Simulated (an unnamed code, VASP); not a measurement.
# Two plane-wave programs on Be2Al

Contents of INCAR:

```
SYSTEM = Be2Al
  PREC = Accurate
  ENCUT = 600
  EDIFF = 1E-7
  ISMEAR = 0
  SIGMA = 0.1
  LREAL = .FALSE.
  LASPH = .TRUE.
  NELM = 80
  ALGO = Normal
  ISIF = 3
  LWAVE = .FALSE.
  LCHARG = .FALSE.
  GGA = PE
  IBRION = 2
  NSW = 90
  EDIFFG = -0.04
```

File KPOINTS:

```
regular mesh
0
G
  4 4 4
  0 0 0
```

The input POSCAR:

```
Be2Al
1.0
    4.0785179324      0.0000000000      0.0000000000
    0.0000000000      4.0785179324      0.0000000000
    0.0000000000      0.0000000000      3.7649541965
Be Al
4 2
Direct
    0.1250000000      0.3333333333      0.0000000000
    0.8750000000      0.6666666667      0.0000000000
    0.6666666667      0.1250000000      0.5000000000
    0.3333333333      0.8750000000      0.5000000000
    0.5000000000      0.5000000000      0.0000000000
    0.5000000000      0.5000000000      0.5000000000
```

Input for the unnamed code:

```yaml
crystal:
  lattice:
    - [4.0785179324, 0.0, 0.0]
    - [0.0, 4.0785179324, 0.0]
    - [0.0, 0.0, 3.7649541965]
  atoms:
    - { symbol: Be, position: [0.125, 0.3333333333, 0.0] }
    - { symbol: Be, position: [0.875, 0.6666666667, 0.0] }
    - { symbol: Be, position: [0.6666666667, 0.125, 0.5] }
    - { symbol: Be, position: [0.3333333333, 0.875, 0.5] }
    - { symbol: Al, position: [0.5, 0.5, 0.0] }
    - { symbol: Al, position: [0.5, 0.5, 0.5] }
basis:
  ecutwfc: 420
kpoints:
  mp_grid: { grid: [4, 4, 4] }
hamiltonian:
  xc: pbe
scf:
  occupations: { method: gaussian, width: 0.1 }
  lower_state_search: "off"
output:
  forces: true
  stress: true
  eigenvalues: true
relax:
  adjacent_minimum: "off"
  f_tol: 0.04
  max_steps: 70
  cell: { stress_tol: 0.4 }
```

Alike in both runs: task relaxation of cell and atoms; functional PBE; k mesh 4 × 4 × 4; occupations gaussian, width 0.1 eV; no spin polarisation.

|  | VASP | unnamed code |
| --- | --- | --- |
| version | VASP 6.6.1 | unnamed code |
| potentials or method | VASP PAW PBE potentials, release 64 (Be, Al), cutoff 600 eV | scalar-relativistic, plane waves, PAW |
| valence electrons in the cell | 14 | 14 |

The unnamed code gave:

* gap on the k mesh at the Fermi level, each at its own relaxed structure (eV): none
* relaxed volume (Å³/atom): 14.53
* relaxed length of the cell vector where the two differ most in proportion (Å): 4.846

Question: What did VASP give for the same quantities?

Answer: gap on the k mesh at the Fermi level, each at its own relaxed structure (eV): none; relaxed volume (Å³/atom): 14.46; relaxed length of the cell vector where the two differ most in proportion (Å): 4.827.

A gap of «none» marks a metal or a gap that the smearing closes.

The k mesh is coarse, so the values compare programs but aren't converged. Noted on VASP's run: the volume moved by over 15 %.

Time and hardware:

|  | unnamed code | VASP |
| --- | --- | --- |
| wall time | 16 s | not given |
| run on | 1 thread | 1 core |
| processor | Arm Neoverse V1 | Intel Xeon 6975P-C (Granite Rapids) |
| launch command | `dft run input.yaml --threads 1 --pin off --max-ram 2560MiB --backend cpu --events-out ev --progress --plain --runs-dir out` | `mpirun -np 1 vasp_std > vasp.out` |

Each time is that of a single run on a host shared with other jobs, which can slow it. The unnamed code's time covers its whole relaxation, of 11 steps. The unnamed code was a development build. These times show the scale of the cost.
